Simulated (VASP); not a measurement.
Crystal: PtSe2.

```
Pt Se
1.0
     3.72865    0.00000    0.00000
    -1.86433    3.22911    0.00000
     0.00000    0.00000    5.27716
Pt Se
1 2
Direct
  0.00000 0.00000 0.00000
  0.33333 0.66667 0.24622
  0.66667 0.33333 0.75378
```

Program: VASP 6.6.1. Alike in all runs: task single point; cell as given; k mesh 6 × 6 × 4; smearing fermi-dirac 0.02 eV.

Task: Order these runs on this cell by their pressure, lowest first.
A. level r2SCAN; potentials or basis VASP PAW PBE potentials, release 64 (Pt, Se); spin off; cutoff (eV) 550
B. level LDA; potentials or basis VASP PAW LDA potentials, release 64 (Pt, Se); spin off; cutoff (eV) 500
C. level PBE; potentials or basis VASP PAW PBE potentials, release 64 (Pt, Se); spin non-collinear, zero start, SOC; cutoff (eV) 500

Result: B (-3.2 GPa), A (1.4 GPa), C (3.9 GPa).

Caveats: the cell stands under pressure (at least some runs); the cell stands under tension (at least some runs); the PAW data sets were made with another functional, which shifts forces and pressure a little (at least some runs).

Time and hardware: 3 timed runs behind this (inputs of 3 atoms) took 19 s to 2.8 min of wall time each, on one MPI rank of Intel Xeon (Emerald Rapids) or Intel Xeon 8481C. The hosts were shared with other jobs, which can slow a run.
